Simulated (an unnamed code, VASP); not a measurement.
# Y in VASP and in the unnamed code

```
CELL_PARAMETERS angstrom
3.53826 0.00000 0.00000
-1.76913 3.06422 0.00000
0.00000 0.00000 5.54931
ATOMIC_POSITIONS crystal
Y 0.33333 0.66667 0.25000
Y 0.66667 0.33333 0.75000
```

Alike in both runs: functional LDA; k mesh 12 × 12 × 6; occupations fermi-dirac, width 0.15 eV; no spin polarisation.

The unnamed code relaxed the structure, and its values are those at the end. VASP's run is a single point on that final structure, the one shown.

|  | VASP | unnamed code |
| --- | --- | --- |
| version | VASP 6.6.1 | unnamed code |
| potentials or method | VASP PAW LDA potentials, release 64 (Y_sv) | scalar-relativistic, plane waves, PAW |
| plane-wave cutoff (eV) | 520 | 420 |
| valence electrons in the cell | 22 | 22 |

```tsv
	VASP	unnamed code	unnamed code less VASP
gap on the k mesh at the Fermi level (eV)	none	none	-
pressure (GPa)	-0.1	0.0	+0.14
```

The unnamed code warns that its potentials were made for another functional, while VASP's fit it. LDA's correlation is that of Perdew and Zunger in VASP and of Perdew and Wang (1992) in the unnamed code. A gap of «none» marks a metal or a gap that the smearing closes.

How long it took:

- unnamed code: 3.9 s of wall time on 4 threads of an Arm Neoverse V2, started by `dft run input.yaml --threads 4 --pin off --max-ram 10240MiB --backend cpu --events-out ev --progress --plain --runs-dir out`.

Each run was timed once on a shared host, so it is rough. The unnamed code's time covers its whole relaxation, of 5 steps. The unnamed code was a development build.
